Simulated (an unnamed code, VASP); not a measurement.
**Ta in VASP and in the unnamed code**

```
Ta
1.0
     2.90037    0.00000    0.00000
    -1.45019    2.51180    0.00000
     0.00000    0.00000    5.16627
Ta
2
Direct
  0.33032 0.67247 0.24286
  0.66260 0.32497 0.75926
```

Change from the starting cell: atoms moved at random, drawn with an rms of 0.05 Å.

Alike in both runs: task single point; functional PBE; k mesh 11 × 11 × 5; occupations fermi-dirac, width 0.05 eV; no spin polarisation.

|  | VASP | unnamed code |
| --- | --- | --- |
| version | VASP 6.6.1 | unnamed code |
| potentials or method | VASP PAW PBE potentials, release 64 (Ta_pv), cutoff 520 eV | all-electron LAPW, scalar-relativistic |

The unnamed code gave:

| Property | Result |
| --- | --- |
| gap on the k mesh at the Fermi level (eV) | none |
| pressure (GPa) | -0.4 |
| traceless stress, the component that is largest in VASP (GPa) | -1.22 |
| rms of the force components (eV/Å) | 0.548 |

Question: Which values does VASP return?

Answer: gap on the k mesh at the Fermi level (eV): none; pressure (GPa): -0.3; traceless stress, the component that is largest in VASP (GPa): -1.21; rms of the force components (eV/Å): 0.547.

Atom by atom the forces differ by 0.001 eV/Å (rms over components). A gap of «none» marks a metal or a gap that the smearing closes. The unnamed code ran all-electron here, and VASP with PAW potentials.

Neither program's run includes spin-orbit coupling.

Run times:

- unnamed code: 146 s of wall time on 1 thread of an Arm Neoverse V1, started by `dft run input.yaml --threads 1 --pin off --max-ram 3072MiB --backend cpu --events-out ev --progress --plain --runs-dir out`.

Each time is that of a single run on a shared host, so it is rough. A time includes anything else that the run computed. The unnamed code was a development build.
